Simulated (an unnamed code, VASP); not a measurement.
# Two plane-wave programs on Ni

Contents of INCAR:

```
SYSTEM = Ni
PREC = Accurate
ENCUT = 520
EDIFF = 1E-7
ISMEAR = 0
SIGMA = 0.1
LREAL = .FALSE.
LASPH = .TRUE.
NELM = 150
ALGO = Fast
ISIF = 2
LWAVE = .FALSE.
LCHARG = .FALSE.
ISPIN = 2
MAGMOM = 0.6
LORBIT = 11
LMAXMIX = 4
GGA = PS
NBANDS = 15
```

Contents of KPOINTS:

```
Automatic mesh
0
G
  22 22 22
  0 0 0
```

File POSCAR:

```
Ni
1.0
   -1.3494168744      1.3494168744      1.3494168744
    1.3494168744     -1.3494168744      1.3494168744
    1.3494168744      1.3494168744     -1.3494168744
Ni
1
Direct
    0.0000000000      0.0000000000      0.0000000000
```

Input for the unnamed code:

```yaml
crystal:
  lattice:
    - [-1.3494168744, 1.3494168744, 1.3494168744]
    - [1.3494168744, -1.3494168744, 1.3494168744]
    - [1.3494168744, 1.3494168744, -1.3494168744]
  atoms:
    - { symbol: Ni, position: [0.0, 0.0, 0.0], spin: 0.6 }
basis:
  ecutwfc: 420
kpoints:
  mp_grid: { grid: [22, 22, 22] }
hamiltonian:
  xc: pbesol
scf:
  occupations: { method: gaussian, width: 0.1 }
output:
  forces: true
  stress: true
  eigenvalues: true
  populations: true
magnetization:
  spin_polarized: true
```

Alike in both runs: task single point; functional PBEsol; k mesh 22 × 22 × 22; occupations gaussian, width 0.1 eV; collinear spin.

|  | VASP | unnamed code |
| --- | --- | --- |
| version | VASP 6.6.1 | unnamed code |
| potentials or method | VASP PAW PBE potentials, release 64 (Ni) | scalar-relativistic, plane waves, PAW |
| plane-wave cutoff (eV) | 520 | 420 |
| valence electrons in the cell | 10 | 18 |

```csv
,VASP,unnamed code,unnamed code less VASP
gap on the k mesh at the Fermi level (eV),none,none,-
pressure (GPa),15.7,15.9,+0.19
net moment per atom (μB),0.45,0.45,+0.006
size of the moment on the site where the two differ most (μB),0.45,0.47,+0.026
```

VASP's potentials were made for PBE, not for PBEsol. Site moments also hang on the region over which each program counts them. A gap of «none» marks a metal or a gap that the smearing closes. The functional is the same, so the differences come from potentials, cutoffs and numerics. VASP's potentials hold 10 valence electrons a cell and the unnamed code's 18, so a difference there can come from the potentials and not from the codes.

Time and hardware:

|  | unnamed code | VASP |
| --- | --- | --- |
| wall time | 24 s | not given |
| run on | 1 thread | 1 core |
| processor | Intel Xeon at 2.5 GHz (Skylake/Cascade Lake) | Intel Xeon 6975P-C (Granite Rapids) |
| launch command | `dft run input.yaml --threads 1 --pin off --max-ram 2560MiB --backend cpu --events-out ev --progress --plain --runs-dir out` | `mpirun -np 1 vasp_std > vasp.out` |

Each run was timed once on a shared host, so it is rough. A time includes anything else that the run computed. The unnamed code was a development build. These times show the scale of the cost.
